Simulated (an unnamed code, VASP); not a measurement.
# One calculation of InPd, two programs

```
CELL_PARAMETERS angstrom
3.33799 0.00000 0.00000
0.00000 3.33799 0.00000
0.00000 0.00000 3.33799
ATOMIC_POSITIONS crystal
In 0.00000 0.00000 0.00000
Pd 0.50000 0.50000 0.50000
```

Alike in both runs: task single point; functional PBE; k mesh 14 × 14 × 14; occupations gaussian, width 0.1 eV; no spin polarisation.

|  | VASP | unnamed code |
| --- | --- | --- |
| version | VASP 6.6.1 | unnamed code |
| potentials or method | VASP PAW PBE potentials, release 64 (In_d, Pd), cutoff 520 eV | scalar-relativistic, plane waves, PAW |
| valence electrons in the cell | 23 | 31 |

|  | VASP | unnamed code | unnamed code less VASP |
| --- | --- | --- | --- |
| gap on the k mesh at the Fermi level (eV) | none | none | - |
| pressure (GPa) | -3.0 | -3.0 | 0.00 |

A gap of «none» marks a metal or a gap that the smearing closes. VASP's potentials hold 23 valence electrons a cell and the unnamed code's 31, so a difference there can come from the potentials and not from the codes.

Time and hardware:

|  | VASP | unnamed code |
| --- | --- | --- |
| wall time | not given | 2 s |
| run on | 1 core | 1 thread |
| processor | Intel Xeon 8259CL | Intel Xeon 6975P-C (Granite Rapids) |
| launch command | `mpirun -np 1 vasp_std > vasp.out` | `dft run input.yaml --threads 1 --pin off --max-ram 2560MiB --backend cpu --events-out ev --progress --plain --runs-dir out` |

Each run was timed once on a shared host, so it is rough. A run may also have computed things that aren't shown. The unnamed code was a development build. These times show the scale of the cost.
